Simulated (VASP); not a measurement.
Here is a VASP 6.6.1 calculation.

The input INCAR:

```
SYSTEM = Si2Mo
PREC     = Accurate       ! precision mode
ENCUT    = 520            ! plane-wave cutoff, eV
EDIFF    = 1E-6           ! SCF threshold, eV
ISMEAR   = 0              ! smearing method
SIGMA    = 0.15           ! smearing width, eV
LREAL    = .FALSE.        ! projectors in reciprocal space
LASPH    = .TRUE.         ! aspherical terms in the spheres
NELM     = 100            ! most SCF steps
ALGO     = Fast           ! electronic algorithm
ISIF     = 2              ! what is computed and relaxed
LWAVE    = .FALSE.        ! write WAVECAR
LCHARG   = .TRUE.         ! write CHGCAR
GGA      = PE             ! functional
LELF     = .TRUE.         ! ELF
LVHAR    = .TRUE.       
NBANDS   = 18             ! bands
```

The input KPOINTS:

```
regular mesh
0
G
  20 20 20
  0 0 0
```

File POSCAR:

```
Si2Mo
1.0
   -1.5119182606      1.7049291024      3.9365100056
    1.5119182606     -1.7049291024      3.9365100056
    1.5119182606      1.7049291024     -3.9365100056
Si Mo
2 1
Direct
    0.3350991396      0.3350991396      0.0000000000
    0.6649008604      0.6649008604      0.0000000000
    0.0000000000      0.0000000000      0.0000000000
```

Potentials or basis: VASP PAW PBE potentials, release 64 (Si, Mo_sv).

Run with:

```bash
$ cat potpaw_PBE.64/Si/POTCAR potpaw_PBE.64/Mo_sv/POTCAR > POTCAR
$ mpirun -np 1 vasp_std > vasp.out
```

**Question.** What does it give for the largest force?

**Answer.** 0.010 eV/Å.

**Question.** Predict the pressure.

**Answer.** 1.5 GPa.

**Question.** Predict the band gap on the k mesh.

**Answer.** Zero (bands 11 and 12 overlap by 0.75 eV).

Forces in eV/Å, atoms in the order of the input:
```
Si   0.000  0.000  0.010
Si   0.000  0.000 -0.010
Mo   0.000  0.000  0.000
```

Caveat: the cell differs from its parent crystal (strain -0.0600 x Voigt [1, -1, 0, 0, 0, 0]); the stress differs along the axes, from -14 to 18 GPa.

Time and hardware: the PBE single point behind this (3 atoms in its input) took 32 min of wall time on one MPI rank of virtual AMD Turin. The host was shared with other jobs, which can slow a run.
